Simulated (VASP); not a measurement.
# BeTe3 (P-6m2) in VASP: a series of runs

The runs below take BeTe3 through single point, relaxation of cell and atoms, with PBE.

Everything below comes from runs of VASP 6.6.1. Logs are shortened: lines on timing, memory, paths and dates and some standing lists are left out, and cuts for length are marked.

### Step 1. The cell of the first run

It takes space group P-6m2 (No. 187, hexagonal). The conventional cell has a = 3.684 Å, b = 3.684 Å, c = 8.658 Å, α = 90.00°, β = 90.00°, γ = 120.00°. Within 3.4 Å of Be (site symmetry -6m2) lie 6 Te at 2.60 Å. Within 4.7 Å of Te (site symmetry -6m2) lie 12 Te at 3.55 to 3.68 Å and 2 Be at 4.33 Å. Te (site symmetry 3m) has 3 Be at 2.60 Å and 1 Te at 2.98 Å within 3.4 Å.

The cell was generated, and may not be a known phase.

### Step 2. Single point, PBE

Input file INCAR:

```
SYSTEM = BeTe3
PREC = Accurate
ENCUT = 520
EDIFF = 1E-6
ISMEAR = 0
SIGMA = 0.1
LREAL = .FALSE.
LASPH = .TRUE.
NELM = 60
ALGO = Normal
ISIF = 2
LWAVE = .FALSE.
LCHARG = .FALSE.
GGA = PE
NBANDS = 18
```

Input file KPOINTS:

```
Automatic mesh
0
G
  12 12 6
  0 0 0
```

Input file POSCAR:

```
BeTe3
1.0
    3.6835471286      0.0000000000      0.0000000000
   -1.8417735643      3.1900453894      0.0000000000
    0.0000000000      0.0000000000      8.6576859892
Be Te
1 3
Direct
    0.0000000000      0.0000000000      0.0000000000
    0.0000000000      0.0000000000      0.5000000000
    0.6666666667      0.3333333333      0.1720743414
    0.6666666667      0.3333333333      0.8279256586
```

Potentials or basis: VASP PAW PBE potentials, release 64 (Be, Te).

Started as:

```console
cat potpaw_PBE.64/Be/POTCAR potpaw_PBE.64/Te/POTCAR > POTCAR
mpirun -np 1 vasp_std > vasp.out
```

OUTCAR:

```text
SYSTEM = BeTe3
   PREC = Accurate
   ENCUT = 520
   EDIFF = 1E-6
   ISMEAR = 0
   LREAL = .FALSE.
   LASPH = .TRUE.
   NELM = 60
   ISIF = 2
   GGA = PE

 ion  position               nearest neighbor table
   1  0.000  0.000  0.000-   3 2.60   4 2.60   3 2.60   4 2.60   3 2.60   4 2.60
   2  0.000  0.000  0.500-   3 3.55   4 3.55   3 3.55   4 3.55   3 3.55   4 3.55
   3  0.667  0.333  0.172-   1 2.60   1 2.60   1 2.60   4 2.98   2 3.55   2 3.55   2 3.55
   4  0.667  0.333  0.828-   1 2.60   1 2.60   1 2.60   3 2.98   2 3.55   2 3.55   2 3.55

  LATTYP: Found a hexagonal cell.
 ALAT       =     3.6835471286
 C/A-ratio  =     2.3503665589

  Lattice vectors:

 A1 = (   3.6835471286,   0.0000000000,   0.0000000000)
 A2 = (  -1.8417735643,   3.1900453894,   0.0000000000)
 A3 = (   0.0000000000,   0.0000000000,   8.6576859892)

Analysis of symmetry for initial positions (statically):
=====================================================================
 Subroutine PRICEL returns:
 Original cell was already a primitive cell.

 Routine SETGRP: Setting up the symmetry group for a
 hexagonal supercell.

 Subroutine GETGRP returns: Found 12 space group operations
 (whereof 12 operations were pure point group operations)
 out of a pool of 24 trial point group operations.

The static configuration has the point symmetry D_3h.

Analysis of symmetry for dynamics (positions and initial velocities):
=====================================================================
 Subroutine PRICEL returns:
 Original cell was already a primitive cell.

 Routine SETGRP: Setting up the symmetry group for a
 hexagonal supercell.

 Subroutine GETGRP returns: Found 12 space group operations
 (whereof 12 operations were pure point group operations)
 out of a pool of 24 trial point group operations.

The dynamic configuration has the point symmetry D_3h.

 Subroutine INISYM returns: Found 12 space group operations
 (whereof 12 operations are pure point group operations),
 and found     1 'primitive' translations

----------------------------------------------------------------------------------------

                                     Primitive cell

  volume of cell :     101.7337

  direct lattice vectors                    reciprocal lattice vectors
     3.683547129  0.000000000  0.000000000     0.271477455  0.156737582  0.000000000
    -1.841773564  3.190045389  0.000000000     0.000000000  0.313475163  0.000000000
     0.000000000  0.000000000  8.657685989     0.000000000  0.000000000  0.115504305

  length of vectors
     3.683547129  3.683547129  8.657685989     0.313475163  0.313475163  0.115504305

  position of ions in fractional coordinates (direct lattice)
     0.000000000  0.000000000  0.000000000
     0.000000000  0.000000000  0.500000000
     0.666666667  0.333333333  0.172074341
     0.666666667  0.333333333  0.827925659

  ion indices of the primitive-cell ions
   primitive index   ion index
                 1           1
                 2           2
                 3           3
                 4           4

----------------------------------------------------------------------------------------

 KPOINTS: Automatic mesh

Automatic generation of k-mesh.
 Grid dimensions read from file:
 generate k-points for:   12   12    6

 Generating k-lattice:

  Cartesian coordinates                     Fractional coordinates (reciprocal lattice)
     0.022623121  0.013061465  0.000000000     0.083333333  0.000000000  0.000000000
     0.000000000  0.026122930  0.000000000     0.000000000  0.083333333  0.000000000
     0.000000000  0.000000000  0.019250717     0.000000000  0.000000000  0.166666667

  Length of vectors
     0.026122930  0.026122930  0.019250717

  Shift w.r.t. Gamma in fractional coordinates (k-lattice)
     0.000000000  0.000000000  0.000000000

 Subroutine IBZKPT returns following result:
 ===========================================

 Found     76 irreducible k-points:

 Following reciprocal coordinates:
            Coordinates               Weight
  0.000000  0.000000  0.000000      1.000000
  0.083333  0.000000  0.000000      6.000000
  0.166667  0.000000  0.000000      6.000000
  0.250000  0.000000  0.000000      6.000000
  0.333333  0.000000  0.000000      6.000000
  0.416667  0.000000  0.000000      6.000000
[... 16 lines left out ...]
  0.250000  0.000000  0.166667     12.000000
  0.333333  0.000000  0.166667     12.000000
 [... further k-points ...]
   k-points           NKPTS =     76   k-points in BZ     NKDIM =     76   number of bands    NBANDS=     18
   number of dos      NEDOS =    301   number of ions     NIONS =      4
   total plane-waves  NPLWV =  50176
   dimension x,y,z NGX =    28 NGY =   28 NGZ =   64
   dimension x,y,z NGXF=    56 NGYF=   56 NGZF=  128
   ions per type =               1   3
   NGX,Y,Z   is equivalent  to a cutoff of  12.64, 12.64, 12.29 a.u.
   NGXF,Y,Z  is equivalent  to a cutoff of  25.27, 25.27, 24.58 a.u.
 SYSTEM =  BeTe3
   PREC   = accura    normal or accurate (medium, high low for compatibility)
   ISTART =      0    job   : 0-new  1-cont  2-samecut
   ICHARG =      2    charge: 1-file 2-atom 10-const
   ISPIN  =      1    spin polarized calculation?
   LNONCOLLINEAR =      F non collinear calculations
   LSORBIT =      F    spin-orbit coupling
   LASPH  =      T    aspherical Exc in radial PAW
   ENCUT  =  520.0 eV  38.22 Ry    6.18 a.u.   6.85  6.85 16.10*2*pi/ulx,y,z
   NELM   =     60;   NELMIN=  2; NELMDL= -5     # of ELM steps
   EDIFF  = 0.1E-05   stopping-criterion for ELM
   LREAL  =      F    real-space projection
   EDIFFG = 0.1E-04   stopping-criterion for IOM
   NSW    =      0    number of steps for IOM
   IBRION =     -1    ionic relax: 0-MD 1-quasi-New 2-CG
   NFREE  =      0    steps in history (QN), initial steepest desc. (CG)
   ISIF   =      2    stress and relaxation
   ISYM   =      2    0-nonsym 1-usesym 2-fastsym
   POTIM  = 0.5000    time-step for ionic-motion
   TEBEG  =    0.0;   TEEND  =   0.0 temperature during run
   PSTRESS=    0.0 pullay stress
   NELECT =      20.0000    total number of electrons
   NUPDOWN=      -1.0000    fix difference up-down
   EMIN   =  10.00;   EMAX   =-10.00  energy-range for DOS
   EFERMI =   0.00;   METHOD = LEGACY
   ISMEAR =     0;   SIGMA  =   0.10  broadening in eV -4-tet -1-fermi 0-gaus
   EFERMI_NEDOS =   21; number of points for ismear=-14 and -15
   IALGO  =     38    algorithm
   IMIX   =      4    mixing-type and parameters
     AMIX     =   0.40;   BMIX     =  1.00
     AMIX_MAG =   1.60;   BMIX_MAG =  1.00
  volume/ion in A,a.u.               =      25.43       171.63
  Fermi-wavevector in a.u.,A,eV,Ry     =   0.951911  1.798852 12.328719  0.906135
  Thomas-Fermi vector in A             =   2.080425
   LORBIT       =      0    0 simple, 1 ext, 2 COOP (PROOUT), +10 PAW based schemes
   GGA     = PE    functional components
   LHFCALC =     F    Hartree Fock is set to
   AEXX    =    0.0000 exact exchange contribution
   IVDW    =     0    specifies the selected vdW correction
   LEPSILON=     F    determine dielectric tensor
   LRPA    =     F    only Hartree local field effects (RPA)
 non-spin polarized calculation
 Gauss-broadening in eV      SIGMA  =   0.10
  energy-cutoff  :      520.00
  volume of cell :      101.73
 maximum number of plane-waves:      2766
 NGX is ok and might be reduce to    28
   NGX = 13   NGY = 13   NGZ = 33

 number of electron      20.0000000 magnetization

 Free energy of the ion-electron system (eV)
  ---------------------------------------------------
  ext. energy  EPLUGINS =         0.00000000
  ---------------------------------------------------
  free energy    TOTEN  =       -12.46026134 eV

  energy without entropy =      -12.45332181  energy(sigma->0) =      -12.45679157

 E-fermi :   6.7666     XC(G=0):  -9.6744

 val. band max:        6.7641700488   @ k =   0.0833   0.0833   0.5000
 cond. band min:       6.7738627283   @ k =   0.4167   0.0833   0.1667
 fundamental gap:      0.0096926795
 Fermi energy:         6.7665549305

 k-point     1 :       0.0000    0.0000    0.0000
  band No.  band energies     occupation
      1      -6.9192      2.00000
      2      -5.0881      2.00000
      3      -4.6827      2.00000
      4       2.0438      2.00000
      5       3.2515      2.00000
      6       6.1172      2.00000
[... 10 lines left out ...]
     17      13.1587      0.00000
     18      14.9811      0.00000

 k-point     2 :       0.0833    0.0000    0.0000
  band No.  band energies     occupation
      1      -6.8443      2.00000
      2      -5.0110      2.00000
      3      -4.6129      2.00000
      4       2.0866      2.00000
      5       3.3386      2.00000
      6       5.4424      2.00000
[... 10 lines left out ...]
     17      13.3801      0.00000
     18      14.6238      0.00000

 k-point     3 :       0.1667    0.0000    0.0000
  band No.  band energies     occupation
      1      -6.6258      2.00000
      2      -4.7861      2.00000
      3      -4.4118      2.00000
      4       2.1881      2.00000
      5       3.5892      2.00000
      6       4.1233      2.00000
[... 10 lines left out ...]
     17      13.2461      0.00000
     18      14.2984      0.00000

 k-point     4 :       0.2500    0.0000    0.0000
  band No.  band energies     occupation
      1      -6.2861      2.00000
      2      -4.4369      2.00000
      3      -4.1079      2.00000
      4       2.1858      2.00000
      5       2.8622      2.00000
      6       3.8695      2.00000
[... 375 lines left out ...]
      4       1.7773      2.00000
      5       3.8972      2.00000
      6       4.3872      2.00000
[... 10 lines left out ...]
     17      13.3456      0.00000
     18      14.2052      0.00000

 k-point    23 :       0.2500    0.0000    0.1667
  band No.  band energies     occupation
      1      -6.2660      2.00000
      2      -4.6673      2.00000
      3      -3.8566      2.00000
      4       1.9827      2.00000
      5       2.7016      2.00000
      6       4.3224      2.00000
[... 10 lines left out ...]
     17      13.2948      0.00000
     18      14.3053      0.00000

 k-point    24 :       0.3333    0.0000    0.1667
  band No.  band energies     occupation
      1      -5.8604      2.00000
      2      -4.2285      2.00000
      3      -3.5387      2.00000
      4       1.4607      2.00000
      5       2.1539      2.00000
      6       3.2343      2.00000
[... 10 lines left out ...]
     17      12.7143      0.00000
     18      14.1040      0.00000

 [... further k-points ...]

------------------------ aborting loop because EDIFF is reached ----------------------------------------

  FORCE on cell =-STRESS in cart. coord.  units (eV):
  Direction    XX          YY          ZZ          XY          YZ          ZX
  --------------------------------------------------------------------------------------
  -------------------------------------------------------------------------------------
  Total       -0.0163351     -0.0163351      0.0413980      0.0000000      0.0000000     -0.0000000
  in kB       -0.2572573     -0.2572573      0.6519655      0.0000000      0.0000000     -0.0000000
  external PRESSURE =       0.0458170 kB  Pullay stress =       0.0000000 kB

 VOLUME and BASIS-vectors are now :
 -----------------------------------------------------------------------------
  energy-cutoff  :      520.00
  volume of cell :      101.73
      direct lattice vectors                 reciprocal lattice vectors
     3.683547129  0.000000000  0.000000000     0.271477455  0.156737582  0.000000000
    -1.841773564  3.190045389  0.000000000     0.000000000  0.313475163  0.000000000
     0.000000000  0.000000000  8.657685989     0.000000000  0.000000000  0.115504305

 POSITION                                       TOTAL-FORCE (eV/Angst)
 -----------------------------------------------------------------------------------
      0.00000      0.00000      0.00000        -0.000000      0.000000      0.000000
      0.00000      0.00000      4.32884        -0.000000      0.000000      0.000000
      1.84177      1.06335      1.48977         0.000000     -0.000000      0.024816
      1.84177      1.06335      7.16792         0.000000     -0.000000     -0.024816
 -----------------------------------------------------------------------------------
    total drift:                               -0.000000      0.000000      0.000000

  FREE ENERGIE OF THE ION-ELECTRON SYSTEM (eV)
  ---------------------------------------------------
  free  energy   TOTEN  =       -12.4602613367 eV

  energy  without entropy=      -12.4533218061  energy(sigma->0) =      -12.45679157
```

Run time: 56 s. Hardware: 1 thread of Intel Xeon 8481C, shared host; peak memory 0.29 GiB.

Results:

```
Free energy            : -12.4603 eV
Pressure               : 0.0 GPa
Largest force          : 0.025 eV/Å
Band gap on the k mesh : zero (bands 10 and 11 overlap by 2.78 eV)
```

Forces in eV/Å, atoms in the order of the input:
```
Be   0.000  0.000  0.000
Te   0.000  0.000  0.000
Te   0.000  0.000  0.025
Te   0.000  0.000 -0.025
```

Caveat: spin-orbit coupling is left out, which moves the levels of the heavy elements.

### Step 3. Relaxation of cell and atoms, PBE

This run uses another cell than the first one, of 25.76 Å³/atom.

Input file INCAR:

```
SYSTEM = BeTe3
ALGO = Normal ; EDIFF = 1E-6
EDIFFG = -0.01 ; ENCUT = 600
GGA = PE ; IBRION = 2
ISIF = 3 ; ISMEAR = 0
LASPH = .True. ; LCHARG = .False.
LREAL = .False. ; LWAVE = .False.
NELM = 100 ; NSW = 100
PREC = Accurate ; SIGMA = 0.1
```

Input file KPOINTS:

```
k-points
0
Gamma
  12 12 6
  0 0 0
```

Input file POSCAR:

```
BeTe3
1.0
    3.6789569200      0.0000000000      0.0000000000
   -1.8394784600      3.1860701522      0.0000000000
    0.0000000000      0.0000000000      8.7907455848
Be Te
1 3
Direct
    0.0000000000      0.0000000000      0.0000000000
    0.0000000000      0.0000000000      0.5000000000
    0.6666666667      0.3333333333      0.1688348953
    0.6666666667      0.3333333333      0.8311651047
```

Potentials or basis: VASP PAW PBE potentials, release 64 (Be, Te).

Started as:

```console
cat potpaw_PBE.64/Be/POTCAR potpaw_PBE.64/Te/POTCAR > POTCAR
mpirun -np 1 vasp_std > vasp.out
```

It took 6.9 min on 1 thread of Intel Xeon 8481C, shared host; peak memory 0.34 GiB.

The run converged. Its results:

| Quantity | Value |
| --- | --- |
| Free energy | -12.4604 eV |
| Relaxed volume | 25.41 Å³/atom |
| Relaxed cell | a = 3.684 Å, b = 3.684 Å, c = 8.648 Å, α = 90.00°, β = 90.00°, γ = 120.00° |
| Space group after relaxing (to 0.1 Å) | P-6m2 (No. 187) |
| Energy gained by relaxing | 1.8 meV/atom |
| Ionic steps | 8 |
| Pressure after relaxing | 0.0 GPa |
| Band gap on the k mesh | zero (bands 10 and 11 overlap by 2.78 eV) |

Step by step:
```csv
step,energy change (eV),largest force (eV/Å),pressure (GPa),volume (Å³)
1,0.0000,0.1063,-0.24,103.04
2,-0.0029,0.1491,0.00,102.46
3,-0.0039,0.1944,0.27,101.86
4,-0.0056,0.1390,0.19,101.79
5,-0.0072,0.0183,0.02,101.64
6,-0.0072,0.0106,0.01,101.63
7,-0.0072,0.0069,0.00,101.63
8,-0.0072,0.0020,0.00,101.63
```

Final structure:
```
Be Te
1.0
     3.68381    0.00000    0.00000
    -1.84191    3.19028    0.00000
     0.00000    0.00000    8.64791
Be Te
1 3
Direct
  0.00000 0.00000 0.00000
  0.00000 0.00000 0.50000
  0.66667 0.33333 0.17248
  0.66667 0.33333 0.82752
```

Levels at points of the mesh, in eV from the Fermi level:
```tsv
k point	band 7	band 8	band 9	band 10	band 11	band 12	band 13	band 14
(0.00, 0.00, 0.00)	-0.64	1.26	1.26	1.56	1.56	1.85	3.40	3.88
(0.50, 0.00, 0.00)	-2.49	-2.32	-1.16	-0.24	0.15	0.78	1.96	2.71
(0.00, 0.00, 0.50)	-0.60	-0.30	0.95	0.95	1.86	1.86	3.55	3.90
(0.50, 0.00, 0.50)	-3.64	-2.42	-1.28	-0.81	0.86	1.17	1.95	3.85
```

Caveat: spin-orbit coupling is left out, which moves the levels of the heavy elements.
